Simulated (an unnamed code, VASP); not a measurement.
# One calculation of In2GaAs3, two programs

File INCAR:

```
SYSTEM = In2GaAs3
PREC     = Accurate       ! precision mode
ENCUT    = 600            ! plane-wave cutoff, eV
EDIFF    = 1E-6           ! SCF threshold, eV
ISMEAR   = 0              ! smearing method
SIGMA    = 0.1            ! smearing width, eV
LREAL    = .False.        ! projectors in reciprocal space
LASPH    = .True.         ! aspherical terms in the spheres
NELM     = 100            ! most SCF steps
ALGO     = Normal         ! electronic algorithm
ISIF     = 3              ! what is computed and relaxed
LWAVE    = .False.        ! write WAVECAR
LCHARG   = .False.        ! write CHGCAR
GGA      = PS             ! functional
IBRION   = 2              ! ionic algorithm
NSW      = 80             ! ionic steps
EDIFFG   = -0.01          ! ionic threshold
```

Contents of KPOINTS:

```
Automatic mesh
0
Gamma
  1 1 1
  0 0 0
```

File POSCAR:

```
In2GaAs3
1.0
   -2.1401840000      2.1401840000      9.0600640000
    2.1401840000     -2.1401840000      9.0600640000
    2.1401840000      2.1401840000     -9.0600640000
In Ga As
2 1 3
Direct
    0.3367560000      0.3367560000      0.0000000000
    0.6632440000      0.6632440000      0.0000000000
    0.0000000000      0.0000000000      0.0000000000
    0.2500000000      0.7500000000      0.5000000000
    0.5754750000      0.0754750000      0.5000000000
    0.9245250000      0.4245250000      0.5000000000
```

Input for the unnamed code:

```yaml
crystal:
  lattice:
    - [-2.140184, 2.140184, 9.060064]
    - [2.140184, -2.140184, 9.060064]
    - [2.140184, 2.140184, -9.060064]
  atoms:
    - { symbol: In, position: [0.336756, 0.336756, 0.0] }
    - { symbol: In, position: [0.663244, 0.663244, 0.0] }
    - { symbol: Ga, position: [0.0, 0.0, 0.0] }
    - { symbol: As, position: [0.25, 0.75, 0.5] }
    - { symbol: As, position: [0.575475, 0.075475, 0.5] }
    - { symbol: As, position: [0.924525, 0.424525, 0.5] }
basis:
  ecutwfc: 420
kpoints:
  mp_grid: { grid: [1, 1, 1] }
hamiltonian:
  xc: pbesol
scf:
  occupations: { method: gaussian, width: 0.1 }
output:
  forces: true
  stress: true
  eigenvalues: true
relax:
  adjacent_minimum: "off"
  f_tol: 0.01
  max_steps: 60
  cell: { stress_tol: 0.05 }
```

Alike in both runs: task relaxation of cell and atoms; functional PBEsol; k mesh 1 × 1 × 1; occupations gaussian, width 0.1 eV; no spin polarisation.

|  | VASP | unnamed code |
| --- | --- | --- |
| version | VASP 6.6.1 | unnamed code |
| potentials or method | VASP PAW PBE potentials, release 64 (In_d, Ga_d, As), cutoff 600 eV | scalar-relativistic, plane waves, PAW |
| valence electrons in the cell | 54 | 84 |

```csv
,VASP,unnamed code,unnamed code less VASP
relaxed volume (Å³/atom),21.29,21.26,-0.035
relaxed cell length with the largest relative difference (Å),5.873,5.867,-0.0065
```

VASP's potentials were made for PBE, not for PBEsol. VASP's potentials hold 54 valence electrons a cell and the unnamed code's 84, so a difference there can come from the potentials and not from the codes.

The k mesh is coarse, so the values compare programs but aren't converged. Noted on VASP's run: the volume moved by over 15 %.

Run times:

- unnamed code: 36 s of wall time on 1 thread of an Intel Xeon Platinum 8488C (Sapphire Rapids), started by `dft run input.yaml --threads 1 --pin off --max-ram 2560MiB --backend cpu --events-out ev --progress --plain --runs-dir out`.

Each time is that of a single run on a shared host, so it is rough. The unnamed code's time covers its whole relaxation, of 26 steps. The unnamed code was a development build. These times show the scale of the cost.
